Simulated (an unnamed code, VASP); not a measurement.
# Si2W: VASP beside the unnamed code

File INCAR:

```
SYSTEM = Si2W
  ALGO = Normal
  EDIFF = 1E-6
  ENCUT = 520
  GGA = PS
  ISIF = 2
  ISMEAR = -1
  LASPH = .TRUE.
  LCHARG = .FALSE.
  LREAL = .FALSE.
  LWAVE = .FALSE.
  NBANDS = 18
  NELM = 60
  PREC = Accurate
  SIGMA = 0.05
```

The input KPOINTS:

```
k-points
0
G
  15 15 15
  0 0 0
```

The input POSCAR:

```
Si2W
1.0
   -1.5660755306      1.5660755306      3.8404069083
    1.5660755306     -1.5660755306      3.8404069083
    1.5660755306      1.5660755306     -3.8404069083
W Si
1 2
Direct
    0.0000000000      0.0000000000      0.0000000000
    0.3335391709      0.3335391709      0.0000000000
   -0.3335391709     -0.3335391709      0.0000000000
```

Input for the unnamed code:

```yaml
crystal:
  lattice:
    - [-1.5660755306, 1.5660755306, 3.8404069083]
    - [1.5660755306, -1.5660755306, 3.8404069083]
    - [1.5660755306, 1.5660755306, -3.8404069083]
  atoms:
    - { symbol: W, position: [0.0, 0.0, 0.0] }
    - { symbol: Si, position: [0.3335391709, 0.3335391709, 0.0] }
    - { symbol: Si, position: [-0.3335391709, -0.3335391709, 0.0] }
kpoints:
  mp_grid: { grid: [15, 15, 15] }
scf:
  occupations: { method: fermi_dirac, width: 0.05 }
hamiltonian:
  xc: pbesol
  pseudopotentials: { kind: all_electron, lapw: { basis_error: 0.001 } }
output:
  forces: true
  stress: true
  eigenvalues: true
  populations: true
```

Change from the starting cell: volume scaled by 0.94, LAPW.

Alike in both runs: task single point; functional PBEsol; k mesh 15 × 15 × 15; occupations fermi-dirac, width 0.05 eV; no spin polarisation.

```csv
,VASP,unnamed code
version,VASP 6.6.1,unnamed code
potentials or method,"VASP PAW PBE potentials, release 64 (W_sv, Si), cutoff 520 eV","all-electron LAPW, scalar-relativistic"
```

```tsv
	VASP	unnamed code	unnamed code less VASP
pressure (GPa)	16.8	16.2	-0.58
```

VASP's potentials were made for PBE, not for PBEsol. The unnamed code ran all-electron here, and VASP with PAW potentials.

Spin-orbit coupling is off throughout.

Run times:

- unnamed code: 267 s of wall time on 1 thread of an Intel Xeon at 2.5 GHz (Skylake/Cascade Lake), started by `dft run input.yaml --threads 1 --pin off --max-ram 3072MiB --backend cpu --events-out ev --progress --plain --runs-dir out`.

Each run was timed once on a host shared with other jobs, which can slow it. A run may also have computed things that aren't shown. The unnamed code was a development build.
